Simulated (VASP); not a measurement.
# TePt in VASP: a series of runs, part 3 of 3

VASP 6.6.1. Earlier steps stand in the parts before.

## 4. Single point, PBEsol (strain along c alone, the other axes held: -3.0 %)

Input file INCAR:

```
SYSTEM = TePt
  PREC = Accurate
  ENCUT = 520
  EDIFF = 1E-7
  ISMEAR = 0
  SIGMA = 0.1
  LREAL = .False.
  LASPH = .True.
  NELM = 100
  ALGO = Normal
  ISIF = 2
  LWAVE = .False.
  LCHARG = .False.
  GGA = PS
  NBANDS = 24
```

Input file KPOINTS:

```
regular mesh
0
Gamma
  12 12 10
  0 0 0
```

Input file POSCAR:

```
TePt
1.0
    4.2231471745      0.0000000000      0.0000000000
   -2.1115735872      3.6573527370      0.0000000000
    0.0000000000      0.0000000000      5.3753997823
Te Pt
2 2
Direct
    0.3333333333      0.6666666667      0.2500000000
    0.6666666667      0.3333333333      0.7500000000
    0.0000000000      0.0000000000      0.0000000000
    0.0000000000      0.0000000000      0.5000000000
```

Potentials or basis: VASP PAW PBE potentials, release 64 (Te, Pt).

Command:

```sh
> cat potpaw_PBE.64/Te/POTCAR potpaw_PBE.64/Pt/POTCAR > POTCAR
> mpirun -np 1 vasp_std > vasp.out
```

OUTCAR:

```text
SYSTEM = TePt
   PREC = Accurate
   ENCUT = 520
   EDIFF = 1E-7
   ISMEAR = 0
   LREAL = .False.
   LASPH = .True.
   NELM = 100
   ISIF = 2
   GGA = PS

 ion  position               nearest neighbor table
   1  0.333  0.667  0.250-   3 2.78   4 2.78   3 2.78   4 2.78   3 2.78   4 2.78   2 3.63   2 3.63
                             2 3.63   2 3.63   2 3.63   2 3.63
   2  0.667  0.333  0.750-   3 2.78   4 2.78   3 2.78   4 2.78   3 2.78   4 2.78   1 3.63   1 3.63
                             1 3.63   1 3.63   1 3.63   1 3.63
   3  0.000  0.000  0.000-   4 2.69   4 2.69   1 2.78   2 2.78   1 2.78   2 2.78   2 2.78   1 2.78

   4  0.000  0.000  0.500-   3 2.69   3 2.69   1 2.78   2 2.78   1 2.78   2 2.78   2 2.78   1 2.78

  LATTYP: Found a hexagonal cell.
 ALAT       =     4.2231471745
 C/A-ratio  =     1.2728421625

  Lattice vectors:

 A1 = (   4.2231471745,   0.0000000000,   0.0000000000)
 A2 = (  -2.1115735872,   3.6573527370,   0.0000000000)
 A3 = (   0.0000000000,   0.0000000000,   5.3753997823)

Analysis of symmetry for initial positions (statically):
=====================================================================
 Subroutine PRICEL returns:
 Original cell was already a primitive cell.

 Routine SETGRP: Setting up the symmetry group for a
 hexagonal supercell.
[... 170 lines left out ...]
  free energy    TOTEN  =       -21.78962594 eV

  energy without entropy =      -21.77840853  energy(sigma->0) =      -21.78401723

 E-fermi :  10.0130     XC(G=0): -11.5250

 val. band max:       10.0122120604   @ k =   0.2500   0.1667   0.3000
 cond. band min:      10.0254331132   @ k =   0.4167   0.0833   0.3000
 fundamental gap:      0.0132210528
 Fermi energy:        10.0130016858

 k-point     1 :       0.0000    0.0000    0.0000
  band No.  band energies     occupation
      1      -4.3569      2.00000
      2      -1.3028      2.00000
      3       2.5945      2.00000
      4       3.5221      2.00000
      5       3.5221      2.00000
      6       3.9898      2.00000
[... 637 lines left out ...]
     23      16.3148      0.00000
     24      17.7484      0.00000

 [... further k-points ...]
[... 5 lines left out ...]
  --------------------------------------------------------------------------------------
  -------------------------------------------------------------------------------------
  Total        1.6868382      1.6868382      4.0693140      0.0000000     -0.0000000      0.0000000
  in kB       32.5514368     32.5514368     78.5268096      0.0000000     -0.0000000      0.0000000
  external PRESSURE =      47.8765611 kB  Pullay stress =       0.0000000 kB

 VOLUME and BASIS-vectors are now :
 -----------------------------------------------------------------------------
  energy-cutoff  :      520.00
  volume of cell :       83.03
      direct lattice vectors                 reciprocal lattice vectors
     4.223147175  0.000000000  0.000000000     0.236790232  0.136710904  0.000000000
    -2.111573587  3.657352737  0.000000000     0.000000000  0.273421809  0.000000000
     0.000000000  0.000000000  5.375399782     0.000000000  0.000000000  0.186032675

 POSITION                                       TOTAL-FORCE (eV/Angst)
 -----------------------------------------------------------------------------------
     -0.00000      2.43824      1.34385         0.000000     -0.000000     -0.000000
      2.11157      1.21912      4.03155        -0.000000      0.000000      0.000000
      0.00000      0.00000      0.00000         0.000000      0.000000     -0.000000
      0.00000      0.00000      2.68770         0.000000      0.000000     -0.000000
 -----------------------------------------------------------------------------------
    total drift:                               -0.000000      0.000000      0.000000

  FREE ENERGIE OF THE ION-ELECTRON SYSTEM (eV)
  ---------------------------------------------------
  free  energy   TOTEN  =       -21.7896259357 eV

  energy  without entropy=      -21.7784085280  energy(sigma->0) =      -21.78401723
```

OSZICAR:

```text
N       E                     dE             d eps       ncg     rms          rms(c)
DAV:   1     0.164132413482E+03    0.16413E+03   -0.14069E+04  5488   0.118E+03
DAV:   2    -0.152490665969E+02   -0.17938E+03   -0.16552E+03  6528   0.233E+02
DAV:   3    -0.221494373287E+02   -0.69004E+01   -0.67662E+01  6840   0.444E+01
DAV:   4    -0.222373113926E+02   -0.87874E-01   -0.87848E-01  6160   0.555E+00
DAV:   5    -0.222391504002E+02   -0.18390E-02   -0.18389E-02  7032   0.774E-01    0.232E+01
DAV:   6    -0.218942337065E+02    0.34492E+00   -0.88007E-01  5960   0.738E+00    0.137E+01
DAV:   7    -0.218144041081E+02    0.79830E-01   -0.19058E-01  5672   0.333E+00    0.248E+00
DAV:   8    -0.217900150384E+02    0.24389E-01   -0.84664E-02  5848   0.243E+00    0.119E+00
DAV:   9    -0.217901773617E+02   -0.16232E-03   -0.37497E-03  6536   0.332E-01    0.723E-01
DAV:  10    -0.217897283075E+02    0.44905E-03   -0.30853E-03  5800   0.355E-01    0.130E-01
DAV:  11    -0.217896248304E+02    0.10348E-03   -0.23754E-04  6632   0.123E-01    0.122E-01
DAV:  12    -0.217896268779E+02   -0.20475E-05   -0.19425E-05  6336   0.206E-02    0.255E-02
DAV:  13    -0.217896263059E+02    0.57200E-06   -0.16848E-06  6632   0.951E-03    0.563E-03
DAV:  14    -0.217896259814E+02    0.32452E-06   -0.22849E-07  5040   0.311E-03    0.216E-03
DAV:  15    -0.217896259357E+02    0.45668E-07   -0.76497E-08  3288   0.196E-03
   1 F= -.21789626E+02 E0= -.21784017E+02  d E =-.112174E-01
```

stdout:

```text
POSCAR found type information on POSCAR TePt
 POSCAR found :  2 types and       4 ions
 scaLAPACK will be used
 -----------------------------------------------------------------------------
|                                                                             |
|                                                                             |
|     You enforced a specific xc type in the INCAR file but a different       |
|     I HOPE YOU KNOW WHAT YOU ARE DOING!                                     |
|                                                                             |
 -----------------------------------------------------------------------------

 LDA part: xc-table for (Slater+PW92), standard interpolation
 POSCAR, INCAR and KPOINTS ok, starting setup
 FFT: planning ... GRIDC
 FFT: planning ... GRID_SOFT
 FFT: planning ... GRID
 WAVECAR not read
 entering main loop
```

Wall time 2.2 min (1 thread of Intel Xeon Platinum 8488C (Sapphire Rapids), shared host); peak memory 0.33 GiB.

Results:

```
Free energy            : -21.7896 eV
Pressure               : 4.8 GPa
Band gap on the k mesh : zero (band 16 reaches 11.01 eV, above the bottom of band 17 at 9.52 eV)
```

Caveat: the cell differs from its parent crystal (strain along c alone, the other axes held: -3.0 %); the PAW data sets were made with another functional, which shifts forces and pressure a little; spin-orbit coupling is left out, which moves the levels of the heavy elements.

## 5. Summary

```tsv
cell	gap on the mesh (eV)	pressure (GPa)
a = 4.223, b = 4.223, c = 5.542 Å, angles 90.3, 89.4, 120.0°, 4 atoms	none	-0.1
a = 4.223, b = 4.223, c = 5.543 Å, angles 90.6, 88.9, 120.0°, 4 atoms	none	-0.1
a = 4.223, b = 4.223, c = 5.375 Å, angles 90.0, 90.0, 120.0°, 4 atoms	none	4.8
```

Alike in all rows: task single point; level PBEsol; potentials or basis VASP PAW PBE potentials, release 64 (Te, Pt); no spin polarisation; k mesh 12 × 12 × 10; cutoff (eV) 520; smearing gaussian 0.1 eV.

Caveats: the PAW data sets were made with another functional, which shifts forces and pressure a little; spin-orbit coupling is left out, which moves the levels of the heavy elements.

Absolute energies hang on the potentials; compare differences alone.
